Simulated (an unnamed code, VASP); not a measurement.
## One calculation of ZrPdSe4, two programs

The input INCAR:

```
SYSTEM = ZrPdSe4
PREC = Accurate
ENCUT = 520
EDIFF = 1E-6
ISMEAR = 0
SIGMA = 0.1
LREAL = .False.
LASPH = .True.
NELM = 100
ALGO = Normal
ISIF = 2
LWAVE = .False.
LCHARG = .False.
GGA = PE
NBANDS = 32
```

KPOINTS

```
regular mesh
0
Gamma
  3 3 4
  0 0 0
```

File POSCAR:

```
ZrPdSe4
1.0
    6.0813303200      0.0000000000      0.0000000000
   -3.0406651600      5.2665865400      0.0000000000
    0.0000000000      0.0000000000      4.7168312200
Zr Pd Se
1 1 4
Direct
    0.3333333300      0.6666666700      0.0000000000
    0.0000000000      0.0000000000      0.0000000000
    0.6666666700      0.3333333300      0.0000000000
    0.5030135000      0.0060270000      0.5000000000
    0.9939730000      0.4969865000      0.5000000000
    0.5030135000      0.4969865000      0.5000000000
```

Input for the unnamed code:

```yaml
crystal:
  lattice:
    - [6.08133032, 0.0, 0.0]
    - [-3.04066516, 5.26658654, 0.0]
    - [0.0, 0.0, 4.71683122]
  atoms:
    - { symbol: Zr, position: [0.33333333, 0.66666667, 0.0] }
    - { symbol: Pd, position: [0.0, 0.0, 0.0] }
    - { symbol: Se, position: [0.66666667, 0.33333333, 0.0] }
    - { symbol: Se, position: [0.5030135, 0.006027, 0.5] }
    - { symbol: Se, position: [0.993973, 0.4969865, 0.5] }
    - { symbol: Se, position: [0.5030135, 0.4969865, 0.5] }
basis:
  ecutwfc: 420
kpoints:
  mp_grid: { grid: [3, 3, 4] }
hamiltonian:
  xc: pbe
scf:
  occupations: { method: gaussian, width: 0.1 }
  lower_state_search: "off"
output:
  forces: true
  stress: true
  eigenvalues: true
```

Change from the starting cell: species swapped into the TmAlCo4 type (P-6m2, No. 187).

Alike in both runs: task single point; functional PBE; k mesh 3 × 3 × 4; occupations gaussian, width 0.1 eV; no spin polarisation.

|  | VASP | unnamed code |
| --- | --- | --- |
| version | VASP 6.6.1 | unnamed code |
| potentials or method | VASP PAW PBE potentials, release 64 (Zr_sv, Pd, Se) | scalar-relativistic, plane waves, PAW |
| plane-wave cutoff (eV) | 520 | 420 |
| valence electrons in the cell | 46 | 94 |

```tsv
	VASP	unnamed code	unnamed code less VASP
gap on the k mesh at the Fermi level (eV)	none	none	-
pressure (GPa)	-5.9	-5.9	0.00
traceless stress, the component that is largest in VASP (GPa)	2.43	2.41	-0.024
rms of the force components (eV/Å)	0.696	0.698	+0.0015
```

Atom by atom the forces differ by 0.002 eV/Å (rms over components). A gap of «none» marks a metal or a gap that the smearing closes. VASP's potentials hold 46 valence electrons a cell and the unnamed code's 94, so a difference there can come from the potentials and not from the codes.

The k mesh is coarse, so the values compare programs but aren't converged.

How long it took:

- unnamed code: 6.9 s of wall time on 1 thread of an Arm Neoverse V1, started by `dft run input.yaml --threads 1 --pin off --max-ram 2560MiB --backend cpu --events-out ev --progress --plain --runs-dir out`.

Each time is that of a single run on a host shared with other jobs, which can slow it. A run may also have computed things that aren't shown. The unnamed code was a development build.
